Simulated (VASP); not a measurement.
A run of VASP 6.6.1 is set up as follows.

The input INCAR:

```
SYSTEM = AlRu
PREC = Accurate ; ENCUT = 500
EDIFF = 1E-7 ; ISMEAR = 0
SIGMA = 0.15 ; LREAL = .FALSE.
LASPH = .TRUE. ; NELM = 120
ALGO = Normal ; ISIF = 3
LWAVE = .FALSE. ; LCHARG = .FALSE.
GGA = PS ; IBRION = 2
NSW = 100 ; EDIFFG = -0.01
GGA_COMPAT = .FALSE. ; NELMIN = 4
```

The input KPOINTS:

```
regular mesh
0
G
  10 10 10
  0 0 0
```

The input POSCAR:

```
AlRu
1.0
   -2.9764078229      0.0000000000     -2.9764078229
    0.0000000000     -2.9764078229     -2.9764078229
   -2.9764078229     -2.9764078229      0.0000000000
Al Ru
2 2
Direct
    0.0238014736      0.0512216548     -0.0221732343
    0.4684430936      0.4666322074      0.4215254013
    0.3013493919      0.2591826572      0.3288204261
    0.7064060409      0.7229634806      0.7718274069
```

Potentials or basis: VASP PAW PBE potentials, release 64 (Al, Ru_pv).

Run with:

```sh
$ cat potpaw_PBE.64/Al/POTCAR potpaw_PBE.64/Ru_pv/POTCAR > POTCAR
$ mpirun -np 1 vasp_std > vasp.out
```

Q: Predict the space group after relaxing (to 0.1 Å).

A: Pm-3m (No. 221).

Q: Estimate the relaxed cell.

A: a = 4.210 Å, b = 4.210 Å, c = 4.210 Å, α = 60.00°, β = 60.00°, γ = 59.99°.

Forces on the atoms (eV/Å):
```
Al  -0.005  0.001  0.005
Al   0.002 -0.001  0.004
Ru  -0.002  0.001 -0.004
Ru   0.005  0.000 -0.005
```

Caveat: the PAW data sets were made with another functional, which shifts forces and pressure a little.

The PBEsol cell relaxation behind this (4 atoms in its input) took 2.1 h of wall time on one MPI rank of Intel Xeon Platinum 8259CL (Skylake/Cascade Lake). The host was shared, so the time is rough.
